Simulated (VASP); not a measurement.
# CoCl4O (P-1) in VASP: single point with PBEsol

Aim: the single point of CoCl4O with PBEsol.

Program: VASP 6.6.1. These are calculated values, not measurements. Logs are shortened: lines on timing, memory, paths and dates and some standing lists are left out, and cuts for length are marked.

## 1. The cell of the first run

The typed cell holds 12 atoms: a = 6.166 Å, b = 6.899 Å, c = 7.203 Å, α = 104.13°, β = 107.53°, γ = 90.81°.

## 2. Single point, PBEsol

INCAR reads:

```
SYSTEM = CoCl4O
PREC = Accurate
ENCUT = 520
EDIFF = 1E-6
ISMEAR = 0
SIGMA = 0.0793
LREAL = .FALSE.
LASPH = .TRUE.
NELM = 100
ALGO = Fast
ISIF = 2
LWAVE = .FALSE.
LCHARG = .FALSE.
GGA = PS
NBANDS = 55
```

KPOINTS reads:

```
Automatic mesh
0
Gamma
  3 3 3
  0.5 0.5 0.5
```

POSCAR reads:

```
CoCl4O
1.0
    6.1656748800      0.0000000000      0.0000000000
   -0.0975276300      6.8983111500      0.0000000000
   -2.1696024200     -1.7892774600      6.6313938500
Co Cl O
2 8 2
Direct
    0.0780000000      0.2690000000      0.2140000000
    0.9220000000      0.7310000000      0.7860000000
    0.3720000000      0.2720000000      0.5150000000
    0.6280000000      0.7280000000      0.4850000000
    0.8260000000      0.1160000000      0.3310000000
    0.1740000000      0.8840000000      0.6690000000
    0.8080000000      0.1390000000      0.8870000000
    0.1920000000      0.8610000000      0.1130000000
    0.3360000000      0.3140000000      0.0650000000
    0.6640000000      0.6860000000      0.9350000000
    0.0060000000      0.5160000000      0.2830000000
    0.9940000000      0.4840000000      0.7170000000
```

Potentials or basis: VASP PAW PBE potentials, release 64 (Co, Cl, O).

Launch:

```
cat potpaw_PBE.64/Co/POTCAR potpaw_PBE.64/Cl/POTCAR potpaw_PBE.64/O/POTCAR > POTCAR
mpirun -np 1 vasp_std > vasp.out
```

OUTCAR:

```text
SYSTEM = CoCl4O
   PREC = Accurate
   ENCUT = 520
   EDIFF = 1E-6
   ISMEAR = 0
   LREAL = .FALSE.
   LASPH = .TRUE.
   NELM = 100
   ISIF = 2
   GGA = PS

 ion  position               nearest neighbor table
   1  0.078  0.269  0.214-  11 1.76   9 2.23   5 2.33   3 2.37   7 2.38   8 2.88
   2  0.922  0.731  0.786-  12 1.76  10 2.23   6 2.33   4 2.37   8 2.38   7 2.88
   3  0.372  0.272  0.515-   1 2.37
   4  0.628  0.728  0.485-   2 2.37
   5  0.826  0.116  0.331-   1 2.33
   6  0.174  0.884  0.669-   2 2.33
   7  0.808  0.139  0.887-   1 2.38   2 2.88
   8  0.192  0.861  0.113-   2 2.38   1 2.88
   9  0.336  0.314  0.065-   1 2.23
  10  0.664  0.686  0.935-   2 2.23
  11  0.006  0.516  0.283-   1 1.76
  12  0.994  0.484  0.717-   2 1.76

  LATTYP: Found a triclinic cell.
 ALAT       =     7.9464138659
 B/A-ratio  =     0.7759065893
 C/A-ratio  =     0.8681904378
 COS(alpha) =     0.0141364868
 COS(beta)  =     0.2322543380
 COS(gamma) =     0.5028774649

  Lattice vectors:

 A1 = (  -3.9960724600,   1.7892774600,  -6.6313938500)
 A2 = (  -6.1656748800,   0.0000000000,   0.0000000000)
 A3 = (  -0.0975276300,   6.8983111500,   0.0000000000)

Analysis of symmetry for initial positions (statically):
=====================================================================
 Subroutine PRICEL returns:
 Original cell was already a primitive cell.

 Routine SETGRP: Setting up the symmetry group for a
 triclinic supercell.

 Subroutine GETGRP returns: Found  2 space group operations
 (whereof  2 operations were pure point group operations)
 out of a pool of  2 trial point group operations.

The static configuration has the point symmetry S_2 .

Analysis of symmetry for dynamics (positions and initial velocities):
=====================================================================
 Subroutine PRICEL returns:
 Original cell was already a primitive cell.

 Routine SETGRP: Setting up the symmetry group for a
 triclinic supercell.

 Subroutine GETGRP returns: Found  2 space group operations
 (whereof  2 operations were pure point group operations)
 out of a pool of  2 trial point group operations.

The dynamic configuration has the point symmetry S_2 .

 Subroutine INISYM returns: Found  2 space group operations
 (whereof  2 operations are pure point group operations),
 and found     1 'primitive' translations

----------------------------------------------------------------------------------------

                                     Primitive cell

  volume of cell :     282.0514

  direct lattice vectors                    reciprocal lattice vectors
     6.165674880  0.000000000  0.000000000     0.162188247  0.002293001  0.053682052
    -0.097527630  6.898311150  0.000000000     0.000000000  0.144963018  0.039113807
    -2.169602420 -1.789277460  6.631393850     0.000000000  0.000000000  0.150797860

  length of vectors
     6.165674880  6.899000533  7.203059967     0.170856806  0.150147149  0.150797860

  position of ions in fractional coordinates (direct lattice)
     0.078000000  0.269000000  0.214000000
     0.922000000  0.731000000  0.786000000
     0.372000000  0.272000000  0.515000000
     0.628000000  0.728000000  0.485000000
     0.826000000  0.116000000  0.331000000
     0.174000000  0.884000000  0.669000000
     0.808000000  0.139000000  0.887000000
     0.192000000  0.861000000  0.113000000
     0.336000000  0.314000000  0.065000000
     0.664000000  0.686000000  0.935000000
     0.006000000  0.516000000  0.283000000
     0.994000000  0.484000000  0.717000000

  ion indices of the primitive-cell ions
   primitive index   ion index
                 1           1
                 2           2
                 3           3
                 4           4
                 5           5
                 6           6
                 7           7
                 8           8
                 9           9
                10          10
                11          11
                12          12

----------------------------------------------------------------------------------------

 KPOINTS: Automatic mesh

Automatic generation of k-mesh.
 Grid dimensions read from file:
 generate k-points for:    3    3    3

 Generating k-lattice:

  Cartesian coordinates                     Fractional coordinates (reciprocal lattice)
     0.054062749  0.000764334  0.017894017     0.333333333  0.000000000  0.000000000
     0.000000000  0.048321006  0.013037936     0.000000000  0.333333333 -0.000000000
     0.000000000  0.000000000  0.050265953     0.000000000  0.000000000  0.333333333

  Length of vectors
     0.056952269  0.050049050  0.050265953

  Shift w.r.t. Gamma in fractional coordinates (k-lattice)
     0.500000000  0.500000000  0.500000000

 Subroutine IBZKPT returns following result:
 ===========================================

 Found     14 irreducible k-points:

 Following reciprocal coordinates:
            Coordinates               Weight
  0.166667  0.166667  0.166667      2.000000
  0.500000  0.166667  0.166667      2.000000
 -0.166667  0.166667  0.166667      2.000000
  0.166667  0.500000  0.166667      2.000000
  0.500000  0.500000  0.166667      2.000000
 -0.166667  0.500000  0.166667      2.000000
  0.166667 -0.166667  0.166667      2.000000
  0.500000 -0.166667  0.166667      2.000000
 -0.166667 -0.166667  0.166667      2.000000
  0.166667  0.166667  0.500000      2.000000
  0.500000  0.166667  0.500000      2.000000
 -0.166667  0.166667  0.500000      2.000000
  0.166667  0.500000  0.500000      2.000000
  0.500000  0.500000  0.500000      1.000000
   k-points           NKPTS =     14   k-points in BZ     NKDIM =     14   number of bands    NBANDS=     55
   number of dos      NEDOS =    301   number of ions     NIONS =     12
   total plane-waves  NPLWV = 139968
   dimension x,y,z NGX =    48 NGY =   54 NGZ =   54
   dimension x,y,z NGXF=    96 NGYF=  108 NGZF=  108
   ions per type =               2   8   2
   NGX,Y,Z   is equivalent  to a cutoff of  12.94, 13.01, 12.46 a.u.
   NGXF,Y,Z  is equivalent  to a cutoff of  25.88, 26.02, 24.93 a.u.
 SYSTEM =  CoCl4O
   PREC   = accura    normal or accurate (medium, high low for compatibility)
   ISTART =      0    job   : 0-new  1-cont  2-samecut
   ICHARG =      2    charge: 1-file 2-atom 10-const
   ISPIN  =      1    spin polarized calculation?
   LNONCOLLINEAR =      F non collinear calculations
   LSORBIT =      F    spin-orbit coupling
   LASPH  =      T    aspherical Exc in radial PAW
   ENCUT  =  520.0 eV  38.22 Ry    6.18 a.u.  11.46 12.83 13.39*2*pi/ulx,y,z
   NELM   =    100;   NELMIN=  2; NELMDL= -5     # of ELM steps
   EDIFF  = 0.1E-05   stopping-criterion for ELM
   LREAL  =      F    real-space projection
[... 7 lines left out ...]
   TEBEG  =    0.0;   TEEND  =   0.0 temperature during run
   PSTRESS=    0.0 pullay stress
   NELECT =      86.0000    total number of electrons
   NUPDOWN=      -1.0000    fix difference up-down
   EMIN   =  10.00;   EMAX   =-10.00  energy-range for DOS
   EFERMI =   0.00;   METHOD = LEGACY
   ISMEAR =     0;   SIGMA  =   0.08  broadening in eV -4-tet -1-fermi 0-gaus
   EFERMI_NEDOS =   21; number of points for ismear=-14 and -15
   IALGO  =     68    algorithm
   IMIX   =      4    mixing-type and parameters
     AMIX     =   0.40;   BMIX     =  1.00
     AMIX_MAG =   1.60;   BMIX_MAG =  1.00
  volume/ion in A,a.u.               =      23.50       158.61
  Fermi-wavevector in a.u.,A,eV,Ry     =   1.101873  2.082238 16.519164  1.214124
  Thomas-Fermi vector in A             =   2.238307
   LORBIT       =      0    0 simple, 1 ext, 2 COOP (PROOUT), +10 PAW based schemes
   GGA     = PS    functional components
   LHFCALC =     F    Hartree Fock is set to
   AEXX    =    0.0000 exact exchange contribution
   IVDW    =     0    specifies the selected vdW correction
   LEPSILON=     F    determine dielectric tensor
   LRPA    =     F    only Hartree local field effects (RPA)
 non-spin polarized calculation
 RMM-DIIS sequential band-by-band and
 Gauss-broadening in eV      SIGMA  =   0.08
  energy-cutoff  :      520.00
  volume of cell :      282.05
 maximum number of plane-waves:      7614
 NGX is ok and might be reduce to    48
   NGX = 23   NGY = 25   NGZ = 27

 number of electron      85.9999996 magnetization

 Free energy of the ion-electron system (eV)
  ---------------------------------------------------
  ext. energy  EPLUGINS =         0.00000000
  ---------------------------------------------------
  free energy    TOTEN  =       -40.49750929 eV

  energy without entropy =      -40.42085463  energy(sigma->0) =      -40.45918196

 E-fermi :  -0.3652     XC(G=0):  -8.6273

 val. band max:       -0.3824533135   @ k =   0.1667   0.1667   0.1667
 cond. band min:      -0.3509547606   @ k =   0.5000  -0.1667   0.1667
 fundamental gap:      0.0314985530
 Fermi energy:        -0.3652009803

 k-point     1 :       0.1667    0.1667    0.1667
  band No.  band energies     occupation
      1     -17.2196      2.00000
      2     -17.1328      2.00000
      3     -14.4669      2.00000
      4     -14.0883      2.00000
      5     -13.9038      2.00000
      6     -13.8426      2.00000
[... 47 lines left out ...]
     54       8.7364      0.00000
     55       9.2674      0.00000

 k-point     2 :       0.5000    0.1667    0.1667
  band No.  band energies     occupation
      1     -17.2173      2.00000
      2     -17.1326      2.00000
      3     -14.3792      2.00000
      4     -14.0722      2.00000
      5     -13.8978      2.00000
      6     -13.8624      2.00000
[... 47 lines left out ...]
     54       8.5771      0.00000
     55       8.7569      0.00000
[... 636 lines left out ...]
     54       8.9018      0.00000
     55       9.3017      0.00000

 k-point    14 :       0.5000    0.5000    0.5000
  band No.  band energies     occupation
      1     -17.2022      2.00000
      2     -17.1459      2.00000
      3     -14.3404      2.00000
      4     -14.0322      2.00000
      5     -13.9374      2.00000
      6     -13.8858      2.00000
[... 47 lines left out ...]
     54       9.0002      0.00000
     55       9.2044      0.00000

------------------------ aborting loop because EDIFF is reached ----------------------------------------

  FORCE on cell =-STRESS in cart. coord.  units (eV):
  Direction    XX          YY          ZZ          XY          YZ          ZX
  --------------------------------------------------------------------------------------
  -------------------------------------------------------------------------------------
  Total      -14.9859308    -18.4889371    -16.2977602      1.5005752     -1.4627916     -0.2202540
  in kB      -85.1267559   -105.0253904    -92.5785306      8.5239347     -8.3093074     -1.2511405
  external PRESSURE =     -94.2435590 kB  Pullay stress =       0.0000000 kB

 VOLUME and BASIS-vectors are now :
 -----------------------------------------------------------------------------
  energy-cutoff  :      520.00
  volume of cell :      282.05
      direct lattice vectors                 reciprocal lattice vectors
     6.165674880  0.000000000  0.000000000     0.162188247  0.002293001  0.053682052
    -0.097527630  6.898311150  0.000000000     0.000000000  0.144963018  0.039113807
    -2.169602420 -1.789277460  6.631393850     0.000000000  0.000000000  0.150797860

 POSITION                                       TOTAL-FORCE (eV/Angst)
 -----------------------------------------------------------------------------------
     -0.00961      1.47274      1.41912        -0.990252      1.830408      0.976662
      3.90815      3.63629      5.21228         0.990252     -1.830408     -0.976662
      1.14976      0.95486      3.41517        -0.836056      0.364236     -1.272920
      2.74879      4.15417      3.21623         0.836056     -0.364236      1.272920
      4.36340      0.20795      2.19499         1.125016      0.914390     -0.294177
     -0.46485      4.90108      4.43640        -1.125016     -0.914390      0.294177
      3.04387     -0.62822      5.88205         0.581229      0.056774      0.989747
      0.85467      5.73726      0.74935        -0.581229     -0.056774     -0.989747
      1.90002      2.04977      0.43104        -1.048201     -0.180185      0.488314
      1.99853      3.05927      6.20035         1.048201      0.180185     -0.488314
     -0.62733      3.05316      1.87668         1.167025     -3.031239     -0.978850
      4.52587      2.05587      4.75471        -1.167025      3.031239      0.978850
 -----------------------------------------------------------------------------------
    total drift:                                0.000000      0.000000     -0.000000

  FREE ENERGIE OF THE ION-ELECTRON SYSTEM (eV)
  ---------------------------------------------------
  free  energy   TOTEN  =       -40.4975092857 eV

  energy  without entropy=      -40.4208546253  energy(sigma->0) =      -40.45918196
```

Run time: 8.2 min. Hardware: 1 thread of Intel Xeon Platinum 8559C (Emerald Rapids), shared host; peak memory 0.44 GiB.

Results:

| Item | Value |
| --- | --- |
| Free energy | -40.4975 eV |
| Pressure | -9.4 GPa |
| Largest force | 3.392 eV/Å |
| Band gap on the k mesh | zero (bands 43 and 44 overlap by 0.06 eV) |

Forces on the atoms (eV/Å):
```
Co  -0.990  1.830  0.977
Co   0.990 -1.830 -0.977
Cl  -0.836  0.364 -1.273
Cl   0.836 -0.364  1.273
Cl   1.125  0.914 -0.294
Cl  -1.125 -0.914  0.294
Cl   0.581  0.057  0.990
Cl  -0.581 -0.057 -0.990
Cl  -1.048 -0.180  0.488
Cl   1.048  0.180 -0.488
O    1.167 -3.031 -0.979
O   -1.167  3.031  0.979
```

Stress tensor (GPa, compression positive):
```
 -8.51   0.85  -0.13
  0.85 -10.50  -0.83
 -0.13  -0.83  -9.26
```

Levels at points of the mesh, in eV from the Fermi level:
| k point | band 41 | band 42 | band 43 | band 44 | band 45 | band 46 |
| --- | --- | --- | --- | --- | --- | --- |
| (0.50, 0.50, 0.50) | -0.18 | -0.12 | 0.03 | 0.03 | 0.10 | 0.14 |

Caveat: the cell stands under tension; the PAW data sets were made with another functional, which shifts forces and pressure a little; the run has no spin polarisation; semilocal functionals often make such compounds metallic where correlation or magnetic order opens a gap, which also shifts bond lengths. With open d or f shells a metallic result of PBEsol can be an artefact of self-interaction; +U or a hybrid may open a gap.
